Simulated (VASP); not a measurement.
# Al37N36 (a cell with a defect) in VASP: notebook

Al37N36 (a cell with a defect) is run at these levels: PBE; tasks: single point.

Everything below comes from runs of VASP 6.6.1. Logs are shortened: lines on timing, memory, paths and dates and some standing lists are left out, and cuts for length are marked.

**1. The cell of the first run**

The cell holds a defect, 73 atoms: a = 9.389 Å, b = 9.389 Å, c = 10.035 Å, α = 90.00°, β = 90.00°, γ = 120.00°.

**2. Single point, PBE**

Input file INCAR:

```
SYSTEM = Al37N36
PREC = Accurate ; ENCUT = 520
EDIFF = 1E-6 ; ISMEAR = -1
SIGMA = 0.01 ; LREAL = Auto
LASPH = .TRUE. ; NELM = 120
ALGO = Normal ; ISIF = 2
LWAVE = .FALSE. ; LCHARG = .FALSE.
GGA = PE ; NELECT = 290.0
NBANDS = 188 ; GGA_COMPAT = .FALSE.
```

Input file KPOINTS:

```
Automatic mesh
0
Gamma
  1 1 1
  0.25 0.25 0.25
```

Input file POSCAR:

```
Al37N36
1.0
    9.3892708692      0.0000000883      0.0000000000
   -4.6946355111      8.1313470516      0.0000000000
    0.0000000000      0.0000000000     10.0348065900
Al N
37 36
Direct
    0.2226990342      0.1105394626      0.2487005717
    0.1105928846      0.2225743901      0.4965783434
    0.2218127641      0.1113786617      0.7483115806
    0.1108326482      0.2222771452      1.0030947650
    0.2223360810      0.4437626208      0.2459334102
    0.1103199772      0.5564351458      0.4983550314
    0.2108681451      0.4385009057      0.7539557507
    0.1094501971      0.5549524515      1.0012143444
    0.2270636919      0.7765836408      0.2484421695
    0.1117946522      0.8892903299      0.4975494349
    0.2204929793      0.7774842450      0.7506424627
    0.1141276180      0.8895947831      0.9999543015
    0.5565755193      0.1061337050      0.2483926519
    0.4440029645      0.2214125224      0.4975657320
    0.5556348643      0.1127008012      0.7506772414
    0.4435293960      0.2190600905      0.9999350282
    0.5516866669      0.4435632466      0.2314315313
    0.4190929470      0.5394927550      0.5290262831
    0.5560833689      0.4385432897      0.7532904749
    0.4359779336      0.5452791628      0.9796430986
    0.5651166484      0.7678168963      0.1900690706
    0.4441866356      0.8889634343      0.5063176671
    0.5545972131      0.7785369823      0.7437250484
    0.4433610924      0.8896928162      0.9937259420
    0.8893239377      0.1108294516      0.2459416308
    0.7766782607      0.2229323711      0.4983550502
    0.8946386488      0.1223144625      0.7539615659
    0.7781088733      0.2236240116      1.0012104955
    0.8890089772      0.4442512513      0.2478529331
    0.7836247051      0.5495045393      0.5087736663
    0.8896746853      0.4434714293      0.7515459542
    0.7792237247      0.5540449109      0.9964678244
    0.8897366508      0.7815667990      0.2314778879
    0.7936802708      0.9141374753      0.5290251108
    0.8946775549      0.7771894598      0.7532875685
    0.7878267159      0.8971474669      0.9797349870
    0.6479950727      0.6852345160      0.3828534343
    0.2215813162      0.1116592962      0.4391326713
    0.1118527333      0.2212459237      0.1932254552
    0.2216513601      0.1114671089      0.9393675772
    0.1111655996      0.2219891506      0.6861447840
    0.2205156382      0.4449568671      0.4398438751
    0.1108231606      0.5546618544      0.1913629832
    0.2112163861      0.4396202247      0.9379246624
    0.1101691522      0.5557660778      0.6880846126
    0.2236611437      0.7784702937      0.4396347153
    0.1156964101      0.8882337400      0.1907965972
    0.2206714081      0.7762757861      0.9399569967
    0.1114895961      0.8887782530      0.6872087394
    0.5546786654      0.1094471524      0.4395534347
    0.4449817011      0.2175494376      0.1907745329
    0.5566745104      0.1123610140      0.9400455354
    0.4443871935      0.2217675805      0.6872466397
    0.5560845081      0.4564114426      0.4430974934
    0.4267632970      0.5350648083      0.1643485397
    0.5575186858      0.4396587976      0.9397269915
    0.4366523696      0.5449211596      0.7112957793
    0.5605535178      0.7725132308      0.5014773286
    0.4482910934      0.8849308595      0.1860274606
    0.5560076844      0.7771183013      0.9411887213
    0.4414980412      0.8917339597      0.6964395380
    0.8881919892      0.1127247954      0.4398614678
    0.7785093898      0.2224225670      0.1913709806
    0.8934854343      0.1218881389      0.9379773301
    0.7772804096      0.2229763110      0.6881184065
    0.8886802772      0.4446304100      0.4388924933
    0.7799892419      0.5534337375      0.1856367447
    0.8890600037      0.4439831251      0.9396919182
    0.7783335609      0.5550169438      0.6934075693
    0.8768012746      0.7772337493      0.4431367521
    0.7978618135      0.9062961856      0.1644829168
    0.8935563779      0.7757517635      0.9397419439
    0.7881892633      0.8965157049      0.7112879039
```

Potentials or basis: VASP PAW PBE potentials, release 64 (Al, N).

Launch:

```bash
$ cat potpaw_PBE.64/Al/POTCAR potpaw_PBE.64/N/POTCAR > POTCAR
$ mpirun -np 1 vasp_std > vasp.out
```

OUTCAR:

```text
SYSTEM = Al37N36
   PREC = Accurate
   ENCUT = 520
   EDIFF = 1E-6
   ISMEAR = -1
   LREAL = Auto
   LASPH = .TRUE.
   NELM = 120
   ISIF = 2
   GGA = PE
   NELECT = 290.0

 ion  position               nearest neighbor table
   1  0.223  0.111  0.249-  39 1.89  51 1.90  47 1.90  38 1.91   4 3.06  16 3.08  12 3.08  10 3.08
                            14 3.08   2 3.08  33 3.11  17 3.11   5 3.13  25 3.13  13 3.16   9 3.16
   2  0.111  0.223  0.497-  38 1.89  42 1.90  62 1.90  41 1.90  34 2.95  18 2.95   1 3.08   5 3.09
                            25 3.09   3 3.11   7 3.12  27 3.12  10 3.13  14 3.14   6 3.14  26 3.14
   3  0.222  0.111  0.748-  41 1.90  53 1.91  49 1.91  40 1.92  10 3.10  14 3.10  16 3.10  12 3.10
                            35 3.11  19 3.11   2 3.11   7 3.12  27 3.13  15 3.13  11 3.13   4 3.13
   4  0.111  0.222  0.003-  64 1.89  44 1.89  39 1.91  40 1.91   5 3.03  25 3.03  36 3.05  20 3.05
                            27 3.06   7 3.06   1 3.06   3 3.13   8 3.13  28 3.13  16 3.14  12 3.14
   5  0.222  0.444  0.246-  55 1.86  39 1.89  43 1.89  42 1.95   4 3.03   8 3.06   2 3.09  17 3.10
                             9 3.10   6 3.12  25 3.13   1 3.13  29 3.13  21 3.18  20 3.19  18 3.26
   6  0.110  0.556  0.498-  42 1.90  66 1.90  46 1.90  45 1.90  18 3.00  30 3.04   9 3.08  29 3.09
                            11 3.10  31 3.11  10 3.12   7 3.12   5 3.12  22 3.13  26 3.13   2 3.14
   7  0.211  0.439  0.754-  44 1.85  57 1.89  41 1.89  45 1.89  18 2.82  20 2.91  27 2.97  31 3.04
                             8 3.05   4 3.06   6 3.12   2 3.12   3 3.12  11 3.14  23 3.21  19 3.24
   8  0.109  0.555  0.001-  44 1.88  68 1.90  48 1.90  43 1.91   7 3.05  29 3.06   5 3.06   9 3.07
                            31 3.08  32 3.10  11 3.10  28 3.11  20 3.12  12 3.12   4 3.13  24 3.14
   9  0.227  0.777  0.248-  43 1.89  47 1.90  59 1.90  46 1.92   8 3.07   6 3.08  13 3.09  12 3.10
                            24 3.10   5 3.10  10 3.11  22 3.13  29 3.15   1 3.16  33 3.20  21 3.27
  10  0.112  0.889  0.498-  38 1.90  46 1.90  49 1.90  70 1.99   1 3.08   3 3.10  11 3.11   9 3.11
                            35 3.12   6 3.12  14 3.12  22 3.12  34 3.13   2 3.13  30 3.14  33 3.22
  11  0.220  0.777  0.751-  61 1.88  48 1.90  49 1.90  45 1.91  24 3.04  22 3.05  35 3.06  12 3.07
                             8 3.10   6 3.10  10 3.11  31 3.12   3 3.13  23 3.13   7 3.14  15 3.15
  12  0.114  0.890  1.000-  48 1.89  72 1.89  40 1.90  47 1.92  33 2.95  35 3.05  11 3.07   1 3.08
                            24 3.09  16 3.09   9 3.10   3 3.10  36 3.11   8 3.12   4 3.14  32 3.15
  13  0.557  0.106  0.248-  63 1.89  51 1.90  59 1.90  50 1.92  28 3.07  26 3.08   9 3.09  16 3.10
                            25 3.10  24 3.10  14 3.11  22 3.13  29 3.15   1 3.16  17 3.20  21 3.27
  14  0.444  0.221  0.498-  38 1.90  50 1.90  53 1.90  54 1.99   1 3.08   3 3.10  15 3.11  13 3.11
                            19 3.12  26 3.12  10 3.12  22 3.12  18 3.13   2 3.14  30 3.14  17 3.22
  15  0.556  0.113  0.751-  61 1.88  52 1.90  53 1.90  65 1.91  24 3.04  22 3.05  19 3.06  16 3.07
                            28 3.10  26 3.11  14 3.11  31 3.12   3 3.13  23 3.13  27 3.14  11 3.15
  16  0.444  0.219  1.000-  52 1.89  56 1.89  40 1.90  51 1.92  17 2.95  19 3.05  15 3.07   1 3.08
                            24 3.09  12 3.09  13 3.10   3 3.10  20 3.11  28 3.12   4 3.14  32 3.15
  17  0.552  0.444  0.231-  51 1.88  55 1.89  67 1.91  54 2.13  37 2.49  16 2.95  32 3.00  21 3.01
                            20 3.08   5 3.10   1 3.11  29 3.17  33 3.17  13 3.20  14 3.22  30 3.36
  18  0.419  0.539  0.529-  57 1.83  42 1.85  58 1.93  54 2.00  37 2.39   7 2.82  23 2.91   2 2.95
[... 361 lines left out ...]
   LHFCALC =     F    Hartree Fock is set to
   AEXX    =    0.0000 exact exchange contribution
   IVDW    =     0    specifies the selected vdW correction
   LEPSILON=     F    determine dielectric tensor
   LRPA    =     F    only Hartree local field effects (RPA)
 non-spin polarized calculation
  energy-cutoff  :      520.00
  volume of cell :      766.13
 maximum number of plane-waves:     20622
 NGX is ok and might be reduce to    70

 number of electron     290.0000000 magnetization

 Free energy of the ion-electron system (eV)
  ---------------------------------------------------
  ext. energy  EPLUGINS =         0.00000000
  ---------------------------------------------------
  free energy    TOTEN  =      -541.70190454 eV

  energy without entropy =     -541.70190454  energy(sigma->0) =     -541.70190454

 E-fermi :   9.1608     XC(G=0): -10.8899

 val. band max:        8.9004957998   @ k =  -0.2500  -0.2500   0.2500
 cond. band min:      10.7895868582   @ k =   0.5000  -0.2500   0.2500
 fundamental gap:      1.8890910584
 Fermi energy:         9.1607813010

 k-point     1 :       0.2500    0.2500    0.2500
  band No.  band energies     occupation
      1      -8.8766      2.00000
      2      -8.5439      2.00000
      3      -8.3640      2.00000
      4      -8.2816      2.00000
      5      -8.0480      2.00000
      6      -7.9206      2.00000
[... 949 lines left out ...]
    156      12.0316      0.00000
    157      12.1228      0.00000
 [bands above 157 left out]

------------------------ aborting loop because EDIFF is reached ----------------------------------------

  FORCE on cell =-STRESS in cart. coord.  units (eV):
  Direction    XX          YY          ZZ          XY          YZ          ZX
  --------------------------------------------------------------------------------------
  -------------------------------------------------------------------------------------
  Total        0.7668525      3.5233374     24.9965529      2.3826124      1.1346980     -1.9734087
  in kB        1.6036850      7.3682005     52.2741921      4.9826525      2.3729440     -4.1269029
  external PRESSURE =      20.4153592 kB  Pullay stress =       0.0000000 kB

 VOLUME and BASIS-vectors are now :
 -----------------------------------------------------------------------------
  energy-cutoff  :      520.00
  volume of cell :      766.13
      direct lattice vectors                 reciprocal lattice vectors
     9.389270869  0.000000088  0.000000000     0.106504542  0.061490427  0.000000000
    -4.694635511  8.131347052  0.000000000    -0.000000001  0.122980853  0.000000000
     0.000000000  0.000000000 10.034806590     0.000000000  0.000000000  0.099653141

 POSITION                                       TOTAL-FORCE (eV/Angst)
 -----------------------------------------------------------------------------------
      1.57204      0.89883      2.49566         0.036024     -0.019136     -0.000856
     -0.00652      1.80983      4.98307        -0.017079      0.011310      0.006671
      1.55978      0.90566      7.50916         0.018988     -0.012864     -0.000596
     -0.00287      1.80741      0.03106        -0.023432      0.015717      0.004458
      0.00427      3.60839      2.46789         0.021263     -0.010570     -0.003494
     -1.57644      4.52457      5.00090        -0.031890      0.020797      0.002593
[... 65 lines left out ...]
      4.74797      6.30791      9.43013         0.047090     -0.029044      0.001110
      3.19171      7.28988      7.13764        -0.052230      0.021159     -0.016440
 -----------------------------------------------------------------------------------
    total drift:                                0.012509      0.003842      0.009267

  FREE ENERGIE OF THE ION-ELECTRON SYSTEM (eV)
  ---------------------------------------------------
  free  energy   TOTEN  =      -541.7019045425 eV

  energy  without entropy=     -541.7019045425  energy(sigma->0) =     -541.70190454
```

It took 49 min on 1 thread of Oxide Virtual Turin-like, shared host; peak memory 1 GiB.

What came out:

* Free energy: -541.7019 eV
* Largest force: 0.073 eV/Å

Forces on the atoms (eV/Å):
```
Al   0.036 -0.019 -0.001
Al  -0.017  0.011  0.007
Al   0.019 -0.013 -0.001
Al  -0.023  0.016  0.004
Al   0.021 -0.011 -0.003
Al  -0.032  0.021  0.003
Al   0.019 -0.026  0.004
Al  -0.027  0.010  0.004
Al   0.021 -0.016 -0.003
Al  -0.018  0.012 -0.004
Al   0.030 -0.015 -0.004
Al  -0.024  0.013  0.002
Al   0.023 -0.010 -0.005
Al  -0.032  0.009 -0.010
Al   0.023 -0.026  0.002
Al  -0.026  0.018  0.008
Al   0.026 -0.006  0.008
Al  -0.001  0.041 -0.007
Al   0.030 -0.015 -0.001
Al  -0.022  0.011 -0.008
Al   0.029 -0.012  0.009
Al  -0.035  0.023 -0.006
Al   0.028 -0.012 -0.006
Al  -0.035  0.025  0.003
Al   0.020 -0.014 -0.002
Al  -0.026  0.014  0.000
Al   0.028 -0.009  0.011
Al  -0.027  0.021  0.008
Al   0.019 -0.015  0.003
Al  -0.017  0.023 -0.008
Al   0.022 -0.009 -0.002
Al  -0.028  0.012  0.002
Al   0.008 -0.010  0.006
Al  -0.041 -0.023 -0.005
Al   0.033 -0.017  0.000
Al  -0.021  0.013 -0.009
Al  -0.006  0.005  0.002
N    0.059 -0.032  0.004
N   -0.048  0.026 -0.018
N    0.032 -0.017 -0.001
N   -0.026  0.012 -0.011
N    0.030 -0.012 -0.038
N   -0.043  0.026  0.001
N    0.041 -0.021  0.009
N   -0.040  0.024  0.005
N    0.039 -0.029  0.009
N   -0.035  0.023 -0.008
N    0.044 -0.014  0.002
N   -0.041  0.025  0.006
N    0.043 -0.012  0.019
N   -0.038  0.021 -0.006
N    0.049 -0.023 -0.011
N   -0.032  0.018 -0.001
N    0.020 -0.037  0.008
N   -0.030  0.036  0.026
N    0.045 -0.029  0.002
N   -0.044  0.041 -0.016
N    0.038 -0.011  0.000
N   -0.044  0.015  0.002
N    0.062 -0.037  0.014
N   -0.047  0.022  0.034
N    0.024 -0.020 -0.037
N   -0.043  0.023 -0.001
N    0.036 -0.025  0.002
N   -0.033  0.027  0.001
N    0.047 -0.037  0.001
N   -0.029  0.003 -0.020
N    0.028 -0.011 -0.006
N   -0.044  0.013  0.018
N    0.039 -0.008  0.000
N   -0.031  0.010  0.023
N    0.047 -0.029  0.001
N   -0.052  0.021 -0.016
```

Caveat: the cell carries a net charge on a neutralising background, which shifts energy and pressure; the cell is charged against a uniform background, so pressure and absolute levels hang on convention.

**3. Single point, PBE**

INCAR, as its differences from that of step 2:

```diff
@@ -7,3 +7,3 @@
 LWAVE = .FALSE. ; LCHARG = .FALSE.
-GGA = PE ; NELECT = 290.0
-NBANDS = 188 ; GGA_COMPAT = .FALSE.
+GGA = PE ; NBANDS = 188
+NELECT = 290.0 ; GGA_COMPAT = .FALSE.
```

KPOINTS is that of step 2.

Input file POSCAR:

```
Al37N36
1.0
    9.3892708700      0.0000000900      0.0000000000
   -4.6946355100      8.1313470500      0.0000000000
    0.0000000000      0.0000000000     10.0348065900
Al N
37 36
Direct
    0.2230715054      0.1127034522      0.2486502413
    0.1127508953      0.2235804273      0.5008454937
    0.2238636575      0.1120945872      0.7513956341
    0.1063370189      0.2163594581      0.9986932923
    0.2215108436      0.4439686668      0.2479149057
    0.1115075810      0.5561965365      0.4985060635
    0.2191007421      0.4419494997      0.7500688663
    0.1106485132      0.5544743843      0.9987910024
    0.2227330199      0.7783281435      0.2465475873
    0.1225162880      0.8942096780      0.5042228757
    0.2224185586      0.7779518195      0.7532045039
    0.1110919446      0.8883484044      0.9959826641
    0.5565774838      0.1126297517      0.2484414114
    0.4436966508      0.2204326615      0.5017690933
    0.5551331665      0.1120504831      0.7513874603
    0.4442135586      0.2218671783      0.9979880845
    0.5493110601      0.4319087421      0.2592770935
    0.4387280850      0.5493004996      0.5033141378
    0.5540867802      0.4413111560      0.7464256217
    0.4440424364      0.5586994516      0.9817291915
    0.5402994119      0.7871828589      0.2788167651
    0.4386380721      0.8942733782      0.5039735985
    0.5453687007      0.7757130958      0.7298709410
    0.4439823555      0.8882786002      0.9959765199
    0.8892312114      0.1115620571      0.2565321125
    0.7775979959      0.2236679467      0.5008476626
    0.8898622852      0.1127253011      0.7441763531
    0.7766978891      0.2162498712      0.9986633887
    0.8892458661      0.4440390529      0.2476769740
    0.7774548525      0.5493421216      0.5034172315
    0.8897749291      0.4420021100      0.7501560594
    0.7813706717      0.5584318764      0.9814841195
    0.9144146715      0.7877394119      0.2790261424
    0.7788311873      0.8906628289      0.4944598724
    0.8972685767      0.7758417884      0.7303130638
    0.7673774074      0.8691797700      0.9409287104
    0.6850640339      0.7026344846      0.1331825508
    0.2231851463      0.1126864600      0.4384670342
    0.1097648866      0.2208709968      0.1901290670
    0.2225015605      0.1111640438      0.9414721708
    0.1123943866      0.2215293721      0.6901676950
    0.2218591154      0.4444481241      0.4376153605
    0.1115409122      0.5557732995      0.1892635153
    0.2177846168      0.4398291086      0.9408309244
    0.1115860387      0.5558992833      0.6895361635
    0.2220597562      0.7777265132      0.4360740130
    0.1129965051      0.8907669240      0.1896513003
    0.2214245680      0.7766213188      0.9431939600
    0.1219515048      0.8943733558      0.6882881856
    0.5559998180      0.1128829062      0.4381682224
    0.4445260196      0.2217540325      0.1890947577
    0.5548672516      0.1111734772      0.9415389125
    0.4442921291      0.2210299121      0.6897614459
    0.5551492001      0.4438474020      0.4439050314
    0.4563296063      0.5661053417      0.1939225142
    0.5531360534      0.4401101928      0.9353782918
    0.4396350880      0.5481947877      0.6897955171
    0.5455676519      0.7757392398      0.4611240892
    0.4452883257      0.8904797523      0.1896162865
    0.5353522339      0.7755361997      0.9146273526
    0.4397699567      0.8944222644      0.6880525684
    0.8916537371      0.1172104068      0.4467794131
    0.7785808965      0.2208817703      0.1898331531
    0.8849570829      0.1036773450      0.9364200186
    0.7765794188      0.2216077613      0.6902335333
    0.8889971419      0.4444851429      0.4373712718
    0.7771998832      0.5663238451      0.1931644822
    0.8882580632      0.4397294475      0.9410164907
    0.7759643971      0.5482630114      0.6899314109
    0.8966561579      0.7757991840      0.4611872488
    0.7730642965      0.8783025244      0.2506567315
    0.9061909431      0.7759256690      0.9152225432
    0.7771041039      0.8867534104      0.6916616094
```

Potentials or basis: VASP PAW PBE potentials, release 64 (Al, N).

Launch:

```bash
$ cat potpaw_PBE.64/Al/POTCAR potpaw_PBE.64/N/POTCAR > POTCAR
$ mpirun -np 1 vasp_std > vasp.out
```

Run time: 53 min. Hardware: 1 thread of Oxide Virtual Turin-like, shared host; peak memory 1 GiB.

The run converged. Its results:

```
Free energy   : -541.7020 eV
Largest force : 0.071 eV/Å
```

Forces in eV/Å, atoms in the order of the input:
```
Al   0.028 -0.022  0.002
Al  -0.026  0.015  0.004
Al   0.027 -0.011 -0.003
Al  -0.024  0.011  0.008
Al   0.022 -0.009  0.002
Al  -0.023  0.007  0.000
Al   0.028 -0.011 -0.001
Al  -0.026  0.020  0.004
Al   0.015 -0.012 -0.010
Al  -0.039  0.009  0.001
Al   0.040 -0.013  0.006
Al  -0.028  0.009  0.001
Al   0.027 -0.021 -0.003
Al  -0.029  0.015  0.003
Al   0.030 -0.017  0.001
Al  -0.019  0.015 -0.002
Al   0.027  0.005 -0.015
Al  -0.021  0.021  0.006
Al   0.021 -0.014 -0.001
Al  -0.031  0.013 -0.004
Al   0.018  0.003  0.016
Al  -0.016  0.017  0.000
Al   0.025 -0.016  0.009
Al  -0.033  0.012 -0.003
Al   0.019 -0.023  0.006
Al  -0.026  0.020  0.005
Al   0.020 -0.015 -0.006
Al  -0.027  0.020 -0.007
Al   0.016 -0.002 -0.005
Al  -0.022  0.026  0.002
Al   0.022 -0.023  0.004
Al  -0.021  0.013 -0.003
Al   0.025 -0.029 -0.024
Al  -0.031  0.014 -0.001
Al   0.014 -0.016  0.007
Al   0.005  0.027 -0.009
Al  -0.008 -0.021  0.004
N    0.034 -0.016 -0.013
N   -0.043  0.024 -0.028
N    0.039 -0.020  0.003
N   -0.034  0.021  0.005
N    0.027 -0.027 -0.009
N   -0.028  0.036 -0.004
N    0.044 -0.029  0.018
N   -0.031  0.018 -0.001
N    0.033 -0.007  0.008
N   -0.028  0.008  0.017
N    0.035 -0.026  0.007
N   -0.040  0.019 -0.008
N    0.032 -0.036  0.008
N   -0.029  0.028  0.001
N    0.038 -0.032 -0.004
N   -0.047  0.013  0.003
N    0.041 -0.024 -0.009
N   -0.029  0.006 -0.028
N    0.038 -0.017  0.012
N   -0.034  0.024 -0.006
N    0.033 -0.024  0.000
N   -0.043  0.026  0.008
N    0.019 -0.016 -0.003
N   -0.039  0.028 -0.009
N    0.056 -0.025 -0.013
N   -0.039  0.017  0.011
N    0.032 -0.018  0.001
N   -0.044  0.018 -0.003
N    0.024 -0.021  0.005
N   -0.018  0.007  0.032
N    0.051 -0.021 -0.016
N   -0.036  0.033  0.004
N    0.056 -0.037  0.023
N   -0.040  0.051  0.005
N    0.034 -0.034 -0.003
N   -0.045  0.036 -0.006
```

Levels at points of the mesh, in eV from the Fermi level:
```
           k point  band 143  band 144  band 145  band 146  band 147  band 148
(0.25, 0.25, 0.25)     -3.29     -3.14     -0.26      1.66      1.91      2.12
```

Caveat: the cell carries a net charge on a neutralising background, which shifts energy and pressure; the cell is charged against a uniform background, so pressure and absolute levels hang on convention.

(Continued in part 2 of 2.)
